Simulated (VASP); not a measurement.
## SnSe: single point with PBE

SnSe:

```
CELL_PARAMETERS angstrom
4.25597 0.00000 -0.04285
0.00000 4.21312 0.00000
-0.10991 0.00000 10.80495
ATOMIC_POSITIONS crystal
Sn 0.50702 0.98088 0.39339
Sn 0.99298 0.48088 0.60661
Se 0.46785 0.01912 0.63368
Se 0.03215 0.51912 0.36632
```

This cell differs from its parent crystal: strained and its atoms moved.

| Quantity | Value |
| --- | --- |
| Program | VASP 6.6.1 |
| Task | single point |
| Functional | PBE |
| Potentials or basis | VASP PAW PBE potentials, release 64 (Sn_d, Se) |
| Cutoff | 520 eV |
| k mesh | 6 × 6 × 4 |
| Occupations | gaussian, width 0.02 eV |
| Spin | no spin polarisation |
| Dipole correction | no |
| Further INCAR settings | ALGO = Normal; EDIFF = 1e-06; NBANDS = 28 |

```json
{"Pressure": "2.7 GPa", "Largest force": "1.116 eV/Å", "Band gap on the k mesh": "1.00 eV, indirect (least direct gap 1.15 eV)"}
```

Forces in eV/Å, atoms in the order of the input:
```
Sn   0.105  0.145 -1.102
Sn  -0.105  0.145  1.102
Se   0.368 -0.145  0.615
Se  -0.368 -0.145 -0.615
```

Stress tensor (GPa, compression positive):
```
2.09 0.00 0.66
0.00 2.53 0.00
0.66 0.00 3.54
```

Levels at points of the mesh, in eV from the valence-band top:
```csv
k point,band 17,band 18,band 19,band 20,band 21,band 22,band 23,band 24
"(0.00, 0.00, 0.00)",-3.13,-2.19,-2.02,-1.21,2.24,3.08,3.63,4.07
"(0.50, 0.00, 0.00)",-2.16,-1.76,-0.12,-0.10,1.31,1.47,1.66,2.38
"(0.00, 0.50, 0.00)",-2.05,-2.05,-0.14,-0.14,1.00,1.00,2.17,2.17
"(0.50, 0.50, 0.00)",-3.61,-3.61,-1.99,-1.99,3.33,3.33,4.14,4.14
"(0.00, 0.00, 0.50)",-3.13,-2.19,-2.02,-1.22,2.00,3.08,4.03,4.59
"(0.50, 0.00, 0.50)",-2.16,-1.76,-0.12,-0.10,1.31,1.47,1.66,2.38
"(0.00, 0.50, 0.50)",-2.05,-2.05,-0.14,-0.14,1.00,1.00,2.17,2.17
"(0.50, 0.50, 0.50)",-3.61,-3.61,-1.99,-1.99,3.32,3.32,4.12,4.12
```

Run time: 2.4 min on 1 thread of AMD EPYC 9R45 96-Core Processor (Zen 5), with other jobs on the host, peak memory 0.4 GiB.

Caveat: the cell differs from its parent crystal (strained and its atoms moved); spin-orbit coupling is left out, which moves the levels of the heavy elements; forces of over 1 eV/Å act on the atoms, so gaps and moduli don't describe the material at rest. A k mesh can miss the band edges.
